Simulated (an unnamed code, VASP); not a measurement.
## Ga in VASP and in the unnamed code

The input INCAR:

```
PREC     = Accurate       # precision mode
ENCUT    = 600            # plane-wave cutoff, eV
EDIFF    = 1E-7           # SCF threshold, eV
ISMEAR   = 0              # smearing method
SIGMA    = 0.1            # smearing width, eV
LREAL    = False          # projectors in reciprocal space
LASPH    = True           # aspherical terms in the spheres
NELM     = 60             # most SCF steps
ALGO     = Fast           # electronic algorithm
ISIF     = 3              # what is computed and relaxed
LWAVE    = False          # write WAVECAR
LCHARG   = False          # write CHGCAR
GGA      = PE             # functional
IBRION   = 2              # ionic algorithm
NSW      = 90             # ionic steps
EDIFFG   = -0.04          # ionic threshold
```

The input KPOINTS:

```
regular mesh
0
Gamma
  4 4 4
```

POSCAR

```
Ga
1.0
    4.2235735100      0.0000000000      0.0000000000
    0.0000000000      4.2235735100      0.0000000000
    0.0000000000      0.0000000000      4.2235735100
Ga
4
Direct
    0.8750000000      0.1250000000      0.6250000000
    0.3750000000      0.3750000000      0.3750000000
    0.1250000000      0.6250000000      0.8750000000
    0.6250000000      0.8750000000      0.1250000000
```

Input for the unnamed code:

```yaml
crystal:
  lattice:
    - [4.22357351, 0.0, 0.0]
    - [0.0, 4.22357351, 0.0]
    - [0.0, 0.0, 4.22357351]
  atoms:
    - { symbol: Ga, position: [0.875, 0.125, 0.625] }
    - { symbol: Ga, position: [0.375, 0.375, 0.375] }
    - { symbol: Ga, position: [0.125, 0.625, 0.875] }
    - { symbol: Ga, position: [0.625, 0.875, 0.125] }
basis:
  ecutwfc: 420
kpoints:
  mp_grid: { grid: [4, 4, 4] }
hamiltonian:
  xc: pbe
scf:
  occupations: { method: gaussian, width: 0.1 }
  lower_state_search: "off"
output:
  forces: true
  stress: true
  eigenvalues: true
relax:
  adjacent_minimum: "off"
  f_tol: 0.04
  max_steps: 70
  cell: { stress_tol: 0.4 }
```

Alike in both runs: task relaxation of cell and atoms; functional PBE; k mesh 4 × 4 × 4; occupations gaussian, width 0.1 eV; no spin polarisation.

|  | VASP | unnamed code |
| --- | --- | --- |
| version | VASP 6.6.1 | unnamed code |
| potentials or method | VASP PAW PBE potentials, release 64 (Ga_d) | scalar-relativistic, plane waves, PAW |
| plane-wave cutoff (eV) | 600 | 420 |
| valence electrons in the cell | 52 | 52 |

The unnamed code gave:

| Item | Value |
| --- | --- |
| gap on the k mesh at the Fermi level, each at its own relaxed structure (eV) | none |
| relaxed volume (Å³/atom) | 20.75 |
| relaxed length of the cell vector where the two differ most in proportion (Å) | 4.362 |

**Question.** Which values does VASP return?

**Answer.** gap on the k mesh at the Fermi level, each at its own relaxed structure (eV): none; relaxed volume (Å³/atom): 20.96; relaxed length of the cell vector where the two differ most in proportion (Å): 4.377.

A gap of «none» marks a metal or a gap that the smearing closes.

The k mesh is coarse, so the values compare programs but aren't converged.

Cost of the runs:

|  | VASP | unnamed code |
| --- | --- | --- |
| wall time | not given | 7.3 s |
| run on | 1 core | 1 thread |
| processor | AMD EPYC 7R13 | Arm Neoverse V2 |
| launch command | `mpirun -np 1 vasp_std > vasp.out` | `dft run input.yaml --threads 1 --pin off --max-ram 2560MiB --backend cpu --events-out ev --progress --plain --runs-dir out` |

Each run was timed once on a shared host, so it is rough. The unnamed code's time covers its whole relaxation, of 4 steps. The unnamed code was a development build.
